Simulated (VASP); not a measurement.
# NaRh (P1) in VASP: relaxation of cell and atoms with PBE

Aim: the relaxation of cell and atoms of NaRh with PBE.

All numbers are computed with VASP 6.6.1; they aren't measurements. Logs are shortened: lines on timing, memory, paths and dates and some standing lists are left out, and cuts for length are marked.

## 1. The cell of the first run

The typed cell holds 4 atoms: a = 2.707 Å, b = 4.811 Å, c = 5.056 Å, α = 91.07°, β = 90.36°, γ = 91.36°.

## 2. Relaxation of cell and atoms, PBE

INCAR

```
PREC = Accurate ; ENCUT = 600
EDIFF = 1E-7 ; ISMEAR = 0
SIGMA = 0.2 ; LREAL = F
LASPH = T ; NELM = 60
ALGO = Fast ; ISIF = 3
LWAVE = F ; LCHARG = F
GGA = PE ; IBRION = 2
NSW = 80 ; EDIFFG = -0.025
```

KPOINTS

```
Automatic mesh
0
Gamma
  8 4 4
```

POSCAR

```
NaRh
1.0
   -1.3821255590     -2.3280396509     -0.0084764818
    4.1940594883     -2.3568765220     -0.0449520203
   -0.0324778747      0.0378992381      5.0555616333
Na Rh
2 2
Direct
    0.7836550753      0.2425503207      0.5231408279
    0.2333377885      0.7710298419      0.4858272293
    0.4447671470      0.5006019260      1.0070115967
    1.0382399893     -0.0141820886     -0.0159796539
```

Potentials or basis: VASP PAW PBE potentials, release 64 (Na_pv, Rh_pv).

Run with:

```sh
$ cat potpaw_PBE.64/Na_pv/POTCAR potpaw_PBE.64/Rh_pv/POTCAR > POTCAR
$ mpirun -np 1 vasp_std > vasp.out
```

OUTCAR:

```text
PREC = Accurate
   ENCUT = 600
   EDIFF = 1E-7
   ISMEAR = 0
   LREAL = F
   LASPH = T
   NELM = 60
   ISIF = 3
   GGA = PE
   IBRION = 2
   NSW = 80
   EDIFFG = -0.025

 ion  position               nearest neighbor table
   1  0.784  0.243  0.523-   2 2.60   2 2.69   4 2.75   3 2.89   3 3.06   4 3.06
   2  0.233  0.771  0.486-   1 2.60   1 2.69   4 2.76   3 2.80   4 2.81   3 3.02
   3  0.445  0.501  0.007-   4 2.61   4 2.69   2 2.80   4 2.81   1 2.89   4 2.98   2 3.02   1 3.06

   4  0.038  0.986  0.984-   3 2.61   3 2.69   1 2.75   2 2.76   3 2.81   2 2.81   3 2.98   1 3.06

  LATTYP: Found a triclinic cell.
 ALAT       =     7.3849074121
 B/A-ratio  =     0.3666150054
 C/A-ratio  =     1.5272270035
 COS(alpha) =     0.0044879737
 COS(beta)  =     0.6225137317
 COS(gamma) =     0.7289189338

  Lattice vectors:

 A1 = (   2.7967289927,   4.6181800637,  -5.0386086697)
 A2 = (   1.3821255590,   2.3280396509,   0.0084764818)
 A3 = (   4.2590152377,  -2.4326749982, -10.1560752869)

Analysis of symmetry for initial positions (statically):
=====================================================================
 Subroutine PRICEL returns:
 Original cell was already a primitive cell.

 Routine SETGRP: Setting up the symmetry group for a
 triclinic supercell.

 Subroutine GETGRP returns: Found  1 space group operations
 (whereof  1 operations were pure point group operations)
 out of a pool of  2 trial point group operations.

The static configuration has the point symmetry C_1 .

Analysis of symmetry for dynamics (positions and initial velocities):
=====================================================================
 Subroutine PRICEL returns:
 Original cell was already a primitive cell.

 Routine SETGRP: Setting up the symmetry group for a
 triclinic supercell.

 Subroutine GETGRP returns: Found  1 space group operations
 (whereof  1 operations were pure point group operations)
 out of a pool of  2 trial point group operations.

The dynamic configuration has the point symmetry C_1 .

 Subroutine INISYM returns: Found  1 space group operations
 (whereof  1 operations are pure point group operations),
 and found     1 'primitive' translations

----------------------------------------------------------------------------------------

                                     Primitive cell

  volume of cell :      65.8242

  direct lattice vectors                    reciprocal lattice vectors
    -1.382125559 -2.328039651 -0.008476482    -0.180991598 -0.322098250  0.001251900
     4.194059488 -2.356876522 -0.044952020     0.178797813 -0.106156916  0.001944441
    -0.032477875  0.037899238  5.055561633     0.001286336 -0.001483955  0.197821348

  length of vectors
     2.707417871  4.811135273  5.055808006     0.369468278  0.207946458  0.197831096

  position of ions in fractional coordinates (direct lattice)
     0.783655075  0.242550321  0.523140828
     0.233337789  0.771029842  0.485827229
     0.444767147  0.500601926  0.007011597
     0.038239989  0.985817911  0.984020346

  ion indices of the primitive-cell ions
   primitive index   ion index
                 1           1
                 2           2
                 3           3
                 4           4

----------------------------------------------------------------------------------------

 KPOINTS: Automatic mesh

Automatic generation of k-mesh.
 Grid dimensions read from file:
 generate k-points for:    8    4    4

 Generating k-lattice:

  Cartesian coordinates                     Fractional coordinates (reciprocal lattice)
    -0.022623950 -0.040262281  0.000156487     0.125000000 -0.000000000 -0.000000000
     0.044699453 -0.026539229  0.000486110    -0.000000000  0.250000000  0.000000000
     0.000321584 -0.000370989  0.049455337     0.000000000  0.000000000  0.250000000

  Length of vectors
     0.046183535  0.051986615  0.049457774

  Shift w.r.t. Gamma in fractional coordinates (k-lattice)
     0.000000000  0.000000000  0.000000000

 Subroutine IBZKPT returns following result:
 ===========================================

 Found     68 irreducible k-points:

 Following reciprocal coordinates:
            Coordinates               Weight
  0.000000  0.000000  0.000000      1.000000
  0.125000 -0.000000  0.000000      2.000000
  0.250000 -0.000000  0.000000      2.000000
  0.375000 -0.000000  0.000000      2.000000
  0.500000 -0.000000  0.000000      1.000000
  0.000000  0.250000  0.000000      2.000000
[... 16 lines left out ...]
  0.500000 -0.000000  0.250000      2.000000
 -0.375000  0.000000  0.250000      2.000000
 [... further k-points ...]
   k-points           NKPTS =     68   k-points in BZ     NKDIM =     68   number of bands    NBANDS=     26
   number of dos      NEDOS =    301   number of ions     NIONS =      4
   total plane-waves  NPLWV =  38400
   dimension x,y,z NGX =    24 NGY =   40 NGZ =   40
   dimension x,y,z NGXF=    48 NGYF=   80 NGZF=   80
   ions per type =               2   2
   NGX,Y,Z   is equivalent  to a cutoff of  14.74, 13.82, 13.15 a.u.
   NGXF,Y,Z  is equivalent  to a cutoff of  29.47, 27.64, 26.31 a.u.
 SYSTEM =  unknown system
   PREC   = accura    normal or accurate (medium, high low for compatibility)
   ISTART =      0    job   : 0-new  1-cont  2-samecut
   ICHARG =      2    charge: 1-file 2-atom 10-const
   ISPIN  =      1    spin polarized calculation?
   LNONCOLLINEAR =      F non collinear calculations
   LSORBIT =      F    spin-orbit coupling
   LASPH  =      T    aspherical Exc in radial PAW
   ENCUT  =  600.0 eV  44.10 Ry    6.64 a.u.   5.41  9.61 10.10*2*pi/ulx,y,z
   NELM   =     60;   NELMIN=  2; NELMDL= -5     # of ELM steps
   EDIFF  = 0.1E-06   stopping-criterion for ELM
   LREAL  =      F    real-space projection
   EDIFFG = -.3E-01   stopping-criterion for IOM
   NSW    =     80    number of steps for IOM
   IBRION =      2    ionic relax: 0-MD 1-quasi-New 2-CG
   NFREE  =      1    steps in history (QN), initial steepest desc. (CG)
   ISIF   =      3    stress and relaxation
   ISYM   =      2    0-nonsym 1-usesym 2-fastsym
   POTIM  = 0.5000    time-step for ionic-motion
   TEBEG  =    0.0;   TEEND  =   0.0 temperature during run
   PSTRESS=    0.0 pullay stress
   NELECT =      44.0000    total number of electrons
   NUPDOWN=      -1.0000    fix difference up-down
   EMIN   =  10.00;   EMAX   =-10.00  energy-range for DOS
   EFERMI =   0.00;   METHOD = LEGACY
   ISMEAR =     0;   SIGMA  =   0.20  broadening in eV -4-tet -1-fermi 0-gaus
   EFERMI_NEDOS =   21; number of points for ismear=-14 and -15
   IALGO  =     68    algorithm
   IMIX   =      4    mixing-type and parameters
     AMIX     =   0.40;   BMIX     =  1.00
     AMIX_MAG =   1.60;   BMIX_MAG =  1.00
  volume/ion in A,a.u.               =      16.46       111.05
  Fermi-wavevector in a.u.,A,eV,Ry     =   1.431409  2.704971 27.877418  2.048932
  Thomas-Fermi vector in A             =   2.551149
   LORBIT       =      0    0 simple, 1 ext, 2 COOP (PROOUT), +10 PAW based schemes
   GGA     = PE    functional components
   LHFCALC =     F    Hartree Fock is set to
   AEXX    =    0.0000 exact exchange contribution
   IVDW    =     0    specifies the selected vdW correction
   LEPSILON=     F    determine dielectric tensor
   LRPA    =     F    only Hartree local field effects (RPA)
 conjugate gradient relaxation of ions
 non-spin polarized calculation
 RMM-DIIS sequential band-by-band and
 Gauss-broadening in eV      SIGMA  =   0.20
  energy-cutoff  :      600.00
  volume of cell :       65.82
 maximum number of plane-waves:      2213
 NGX is ok and might be reduce to    24
   NGX = 11   NGY = 19   NGZ = 21

--------------------------------------- Ionic step        1  -------------------------------------------

 number of electron      43.9999993 magnetization

 Free energy of the ion-electron system (eV)
  ---------------------------------------------------
  ext. energy  EPLUGINS =         0.00000000
  ---------------------------------------------------
  free energy    TOTEN  =       -15.72746575 eV

  energy without entropy =      -15.64347720  energy(sigma->0) =      -15.68547147

------------------------ aborting loop because EDIFF is reached ----------------------------------------

  FORCE on cell =-STRESS in cart. coord.  units (eV):
  Direction    XX          YY          ZZ          XY          YZ          ZX
  --------------------------------------------------------------------------------------
  -------------------------------------------------------------------------------------
  Total        2.5037586      0.0694634      0.5759707      0.3429412     -0.0663945      0.1766676
  in kB       60.9420862      1.6907566     14.0192653      8.3472701     -1.6160584      4.3001315
  external PRESSURE =      25.5507027 kB  Pullay stress =       0.0000000 kB
[... 95 lines left out ...]
  FREE ENERGIE OF THE ION-ELECTRON SYSTEM (eV)
  ---------------------------------------------------
  free  energy   TOTEN  =       -15.8316032699 eV

  energy  without entropy=      -15.7426220879  energy(sigma->0) =      -15.78711268

[... ionic steps 4 to 17 ...]

--------------------------------------- Ionic step       18  -------------------------------------------

 number of electron      43.9999985 magnetization

------------------------ aborting loop because EDIFF is reached ----------------------------------------

  FORCE on cell =-STRESS in cart. coord.  units (eV):
  Direction    XX          YY          ZZ          XY          YZ          ZX
  --------------------------------------------------------------------------------------
  -------------------------------------------------------------------------------------
  Total        0.0686701      0.0075854      0.0151848     -0.0091863      0.0391714      0.0153251
  in kB        1.6417261      0.1813472      0.3630302     -0.2196216      0.9364895      0.3663847
  external PRESSURE =       0.7287012 kB  Pullay stress =       0.0000000 kB
[... 61 lines left out ...]
  energy  without entropy=      -15.8275333338  energy(sigma->0) =      -15.86459046

--------------------------------------- Ionic step       20  -------------------------------------------

 number of electron      43.9999985 magnetization

 Free energy of the ion-electron system (eV)
  ---------------------------------------------------
  ext. energy  EPLUGINS =         0.00000000
  ---------------------------------------------------
  free energy    TOTEN  =       -15.90214749 eV

  energy without entropy =      -15.82805255  energy(sigma->0) =      -15.86510002

 E-fermi :   5.6060     XC(G=0): -10.8047

 val. band max:        5.5617288706   @ k =   0.3750   0.5000   0.5000
 cond. band min:       5.6367301641   @ k =  -0.2500   0.2500   0.5000
 fundamental gap:      0.0750012935
 Fermi energy:         5.6060498228

 k-point     1 :       0.0000    0.0000    0.0000
  band No.  band energies     occupation
      1     -40.3604      2.00000
      2     -40.0258      2.00000
      3     -39.9517      2.00000
      4     -39.9267      2.00000
      5     -39.8474      2.00000
      6     -39.7899      2.00000
[... 685 lines left out ...]
     25      10.3536      0.00000
     26      11.0027      0.00000

 [... further k-points ...]

------------------------ aborting loop because EDIFF is reached ----------------------------------------

  FORCE on cell =-STRESS in cart. coord.  units (eV):
  Direction    XX          YY          ZZ          XY          YZ          ZX
  --------------------------------------------------------------------------------------
  -------------------------------------------------------------------------------------
  Total       -0.0706659     -0.0620627      0.0139735      0.0010399      0.0437560     -0.0044658
  in kB       -1.6855314     -1.4803264      0.3332984      0.0248032      1.0436717     -0.1065190
  external PRESSURE =      -0.9441865 kB  Pullay stress =       0.0000000 kB
[... 19 lines left out ...]
  FREE ENERGIE OF THE ION-ELECTRON SYSTEM (eV)
  ---------------------------------------------------
  free  energy   TOTEN  =       -15.9021474935 eV

  energy  without entropy=      -15.8280525497  energy(sigma->0) =      -15.86510002

 reached required accuracy - stopping structural energy minimisation
```

Run time: 33 min. Hardware: 1 thread of Intel Xeon Platinum 8259CL at 2.50GHz (Skylake/Cascade Lake), shared host; peak memory 0.28 GiB.

What came out:

| Quantity | Value |
| --- | --- |
| Free energy | -15.9021 eV |
| Relaxed volume | 16.79 Å³/atom |
| Relaxed cell | a = 2.724 Å, b = 4.938 Å, c = 5.018 Å, α = 90.91°, β = 91.76°, γ = 95.18° |
| Space group after relaxing (to 0.1 Å) | P1 (No. 1) |
| Energy gained by relaxing | 43.7 meV/atom |
| Ionic steps | 20 |
| Pressure after relaxing | -0.1 GPa |
| Largest force after relaxing | 0.024 eV/Å |
| Band gap on the k mesh | zero (bands 22 and 23 overlap by 1.47 eV) |

Forces in eV/Å, atoms in the order of the input:
```
Na   0.005 -0.008  0.009
Na   0.012 -0.016 -0.012
Rh  -0.014  0.015 -0.008
Rh  -0.003  0.009  0.012
```

The path:
| step | energy change (eV) | largest force (eV/Å) | pressure (GPa) | volume (Å³) |
| --- | --- | --- | --- | --- |
| 1 | 0.0000 | 0.7565 | 2.56 | 65.82 |
| 2 | -0.0981 | 0.4291 | -1.27 | 68.34 |
| 3 | -0.1041 | 0.3564 | -2.28 | 69.17 |
| 4 | -0.1450 | 0.2195 | -0.58 | 67.52 |
| 5 | -0.1488 | 0.1929 | 0.24 | 66.86 |
| 6 | -0.1576 | 0.1768 | 0.17 | 66.85 |
| 7 | -0.1615 | 0.1577 | 0.20 | 66.82 |
| 8 | -0.1667 | 0.1014 | -0.08 | 67.11 |
| 9 | -0.1682 | 0.0798 | -0.32 | 67.37 |
| 10 | -0.1709 | 0.0519 | 0.11 | 66.96 |
| 11 | -0.1713 | 0.0538 | 0.34 | 66.74 |
| 12 | -0.1720 | 0.0616 | -0.22 | 67.13 |
| 13 | -0.1721 | 0.0514 | -0.06 | 67.02 |
| 14 | -0.1728 | 0.0354 | -0.06 | 67.05 |
| 15 | -0.1733 | 0.0334 | -0.05 | 67.09 |
| 16 | -0.1728 | 0.0778 | -0.03 | 67.17 |
| 17 | -0.1734 | 0.0396 | -0.06 | 67.11 |
| 18 | -0.1740 | 0.0335 | 0.07 | 67.02 |
| 19 | -0.1742 | 0.0420 | 0.17 | 66.95 |
| 20 | -0.1747 | 0.0236 | -0.09 | 67.17 |

Final structure:
```xyz
4
Lattice="-1.4692 -2.2934 -0.0422 4.3813 -2.2765 -0.0392 0.0017 0.0894 5.0172" Properties=species:S:1:pos:R:3 pbc="T T T"
Na   -0.0028   -2.2812    2.4610
Na    2.9076   -2.2964    2.4733
Rh    1.5741   -2.1910   -0.0373
Rh    4.2739   -2.1837    4.9762
```
